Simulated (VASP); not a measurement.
# TiSi2 (Fddd) in VASP: single point with PBEsol

Aim: the single point of TiSi2 with PBEsol.

Program: VASP 6.6.1. These are calculated values, not measurements. Logs are shortened: lines on timing, memory, paths and dates and some standing lists are left out, and cuts for length are marked.

**1. The cell of the first run**

Symmetry: Fddd, No. 70, orthorhombic system. Conventional cell: a = 4.762 Å, b = 8.182 Å, c = 9.176 Å, α = 90.00°, β = 90.00°, γ = 90.00°. Ti (site symmetry 222) has 10 Si at 2.68 to 2.75 Å and 4 Ti at 3.30 Å within 3.5 Å. Within 3.5 Å of Si (site symmetry 2) lie 9 Si at 2.66 to 3.30 Å and 5 Ti at 2.68 to 2.75 Å.

**2. Single point, PBEsol (strain +0.000 along x and y, +0.080 along z)**

File INCAR:

```
SYSTEM = TiSi2
ALGO = Normal ; EDIFF = 1E-6
ENCUT = 520 ; GGA = PS
ISIF = 2 ; ISMEAR = 0
LASPH = .True. ; LCHARG = .False.
LREAL = .False. ; LWAVE = .False.
NBANDS = 29 ; NELM = 100
PREC = Accurate ; SIGMA = 0.15
```

File KPOINTS:

```
k-points
0
Gamma
  14 14 14
  0 0 0
```

File POSCAR:

```
TiSi2
1.0
    0.0000000000      4.0910612953      4.5878908287
    2.3808780418      0.0000000000      4.5878908287
    2.3808780418      4.0910612953      0.0000000000
Ti Si
2 4
Direct
    0.7500000000      0.7500000000      0.7500000000
    0.5000000000      0.5000000000      0.5000000000
    0.0861670624      0.4138329376      0.0861670624
    0.4138329376      0.0861670624      0.4138329376
    0.1638329376      0.8361670624      0.1638329376
    0.8361670624      0.1638329376      0.8361670624
```

Potentials or basis: VASP PAW PBE potentials, release 64 (Ti_sv, Si).

Launch:

```console
$ cat potpaw_PBE.64/Ti_sv/POTCAR potpaw_PBE.64/Si/POTCAR > POTCAR
$ mpirun -np 1 vasp_std > vasp.out
```

OUTCAR:

```text
SYSTEM = TiSi2
   EDIFF = 1E-6
   ENCUT = 520
   GGA = PS
   ISIF = 2
   ISMEAR = 0
   LASPH = .True.
   LREAL = .False.
   NELM = 100
   PREC = Accurate

 ion  position               nearest neighbor table
   1  0.750  0.750  0.750-   6 2.68   5 2.68   6 2.68   5 2.68   4 2.73   4 2.73   3 2.73   3 2.73
                             3 2.75   4 2.75
   2  0.500  0.500  0.500-   3 2.68   4 2.68   3 2.68   4 2.68   5 2.73   5 2.73   6 2.73   6 2.73
                             5 2.75   6 2.75
   3  0.086  0.414  0.086-   5 2.66   5 2.66   2 2.68   2 2.68   4 2.68   1 2.73   1 2.73   1 2.75
                             4 2.77   4 2.77
   4  0.414  0.086  0.414-   6 2.66   6 2.66   2 2.68   2 2.68   3 2.68   1 2.73   1 2.73   1 2.75
                             3 2.77   3 2.77
   5  0.164  0.836  0.164-   3 2.66   3 2.66   1 2.68   1 2.68   6 2.68   2 2.73   2 2.73   2 2.75
                             6 2.77   6 2.77
   6  0.836  0.164  0.836-   4 2.66   4 2.66   1 2.68   1 2.68   5 2.68   2 2.73   2 2.73   2 2.75
                             5 2.77   5 2.77

  LATTYP: Found a face centered orthorhombic cell.
 ALAT       =     4.7617560836
 B/A-ratio  =     1.7182993935
 C/A-ratio  =     1.9269743129

  Lattice vectors:

 A1 = (   0.0000000000,   4.0910612953,   4.5878908287)
 A2 = (   2.3808780418,   0.0000000000,   4.5878908287)
 A3 = (   2.3808780418,   4.0910612953,   0.0000000000)

Analysis of symmetry for initial positions (statically):
=====================================================================
 Subroutine PRICEL returns:
 Original cell was already a primitive cell.

 Routine SETGRP: Setting up the symmetry group for a
 face centered orthorhombic supercell.

 Subroutine GETGRP returns: Found  8 space group operations
 (whereof  4 operations were pure point group operations)
 out of a pool of  8 trial point group operations.

The static configuration has the point symmetry D_2 .
 The point group associated with its full space group is D_2h.

Analysis of symmetry for dynamics (positions and initial velocities):
=====================================================================
 Subroutine PRICEL returns:
 Original cell was already a primitive cell.

 Routine SETGRP: Setting up the symmetry group for a
 face centered orthorhombic supercell.

 Subroutine GETGRP returns: Found  8 space group operations
 (whereof  4 operations were pure point group operations)
 out of a pool of  8 trial point group operations.

The dynamic configuration has the point symmetry D_2 .
 The point group associated with its full space group is D_2h.
[... 111 lines left out ...]
   IBRION =     -1    ionic relax: 0-MD 1-quasi-New 2-CG
   NFREE  =      0    steps in history (QN), initial steepest desc. (CG)
   ISIF   =      2    stress and relaxation
   ISYM   =      2    0-nonsym 1-usesym 2-fastsym
   POTIM  = 0.5000    time-step for ionic-motion
   TEBEG  =    0.0;   TEEND  =   0.0 temperature during run
   PSTRESS=    0.0 pullay stress
   NELECT =      40.0000    total number of electrons
   NUPDOWN=      -1.0000    fix difference up-down
   EMIN   =  10.00;   EMAX   =-10.00  energy-range for DOS
   EFERMI =   0.00;   METHOD = LEGACY
   ISMEAR =     0;   SIGMA  =   0.15  broadening in eV -4-tet -1-fermi 0-gaus
   EFERMI_NEDOS =   21; number of points for ismear=-14 and -15
   IALGO  =     38    algorithm
   IMIX   =      4    mixing-type and parameters
     AMIX     =   0.40;   BMIX     =  1.00
     AMIX_MAG =   1.60;   BMIX_MAG =  1.00
  volume/ion in A,a.u.               =      14.90       100.52
  Fermi-wavevector in a.u.,A,eV,Ry     =   1.252245  2.366401 21.335546  1.568118
  Thomas-Fermi vector in A             =   2.386155
   LORBIT       =      0    0 simple, 1 ext, 2 COOP (PROOUT), +10 PAW based schemes
   GGA     = PS    functional components
   LHFCALC =     F    Hartree Fock is set to
   AEXX    =    0.0000 exact exchange contribution
   IVDW    =     0    specifies the selected vdW correction
   LEPSILON=     F    determine dielectric tensor
   LRPA    =     F    only Hartree local field effects (RPA)
 non-spin polarized calculation
 Gauss-broadening in eV      SIGMA  =   0.15
  energy-cutoff  :      520.00
  volume of cell :       89.38
 maximum number of plane-waves:      2429
 NGX is ok and might be reduce to    48

 number of electron      40.0000004 magnetization

 Free energy of the ion-electron system (eV)
  ---------------------------------------------------
  ext. energy  EPLUGINS =         0.00000000
  ---------------------------------------------------
  free energy    TOTEN  =       -43.13776801 eV

  energy without entropy =      -43.10718168  energy(sigma->0) =      -43.12247484

 E-fermi :   9.3735     XC(G=0): -11.5475

 val. band max:        9.3668955656   @ k =   0.5000   0.1429   0.2143
 cond. band min:       9.3750886902   @ k =  -0.0714   0.2143   0.2143
 fundamental gap:      0.0081931247
 Fermi energy:         9.3734910950

 k-point     1 :       0.0000    0.0000    0.0000
  band No.  band energies     occupation
      1     -46.8553      2.00000
      2     -46.8361      2.00000
      3     -23.3562      2.00000
      4     -23.2719      2.00000
      5     -23.2536      2.00000
      6     -23.2005      2.00000
[... 757 lines left out ...]
     28      13.1602      0.00000
     29      13.3628      0.00000

 [... further k-points ...]

------------------------ aborting loop because EDIFF is reached ----------------------------------------

  FORCE on cell =-STRESS in cart. coord.  units (eV):
  Direction    XX          YY          ZZ          XY          YZ          ZX
  --------------------------------------------------------------------------------------
  -------------------------------------------------------------------------------------
  Total       -2.7627166     -1.1286576    -13.3557537      0.0000000      0.0000000      0.0000000
  in kB      -49.5257108    -20.2328275   -239.4212960      0.0000000      0.0000000      0.0000000
  external PRESSURE =    -103.0599448 kB  Pullay stress =       0.0000000 kB

 VOLUME and BASIS-vectors are now :
 -----------------------------------------------------------------------------
  energy-cutoff  :      520.00
  volume of cell :       89.38
      direct lattice vectors                 reciprocal lattice vectors
     0.000000000  4.091061295  4.587890829    -0.210006557  0.122217675  0.108982541
     2.380878042  0.000000000  4.587890829     0.210006557 -0.122217675  0.108982541
     2.380878042  4.091061295  0.000000000     0.210006557  0.122217675 -0.108982541

 POSITION                                       TOTAL-FORCE (eV/Angst)
 -----------------------------------------------------------------------------------
      3.57132      6.13659      6.88184         0.000000     -0.000000     -0.000000
      2.38088      4.09106      4.58789        -0.000000     -0.000000      0.000000
      1.19044      0.70503      2.29395        -0.000000      0.160105     -0.000000
      1.19044      3.38603      2.29395        -0.000000     -0.160105     -0.000000
      2.38088      1.34050      4.58789         0.000000     -0.160105      0.000000
      2.38088      6.84162      4.58789         0.000000      0.160105      0.000000
 -----------------------------------------------------------------------------------
    total drift:                               -0.000000     -0.000000     -0.000000

  FREE ENERGIE OF THE ION-ELECTRON SYSTEM (eV)
  ---------------------------------------------------
  free  energy   TOTEN  =       -43.1377680066 eV

  energy  without entropy=      -43.1071816762  energy(sigma->0) =      -43.12247484
```

It took 25 min on 1 thread of Intel Xeon 8259CL, shared host; peak memory 0.92 GiB.

Results:

```
Free energy            : -43.1378 eV
Pressure               : -10.3 GPa
Largest force          : 0.160 eV/Å
Band gap on the k mesh : zero (bands 20 and 21 overlap by 1.53 eV)
```

Forces on the atoms (eV/Å):
```
Ti   0.000  0.000  0.000
Ti   0.000  0.000  0.000
Si   0.000  0.160  0.000
Si   0.000 -0.160  0.000
Si   0.000 -0.160  0.000
Si   0.000  0.160  0.000
```

Caveat: the cell differs from its parent crystal (strain +0.000 along x and y, +0.080 along z); the stress differs along the axes, from -24 to -2 GPa; the PAW data sets were made with another functional, which shifts forces and pressure a little.
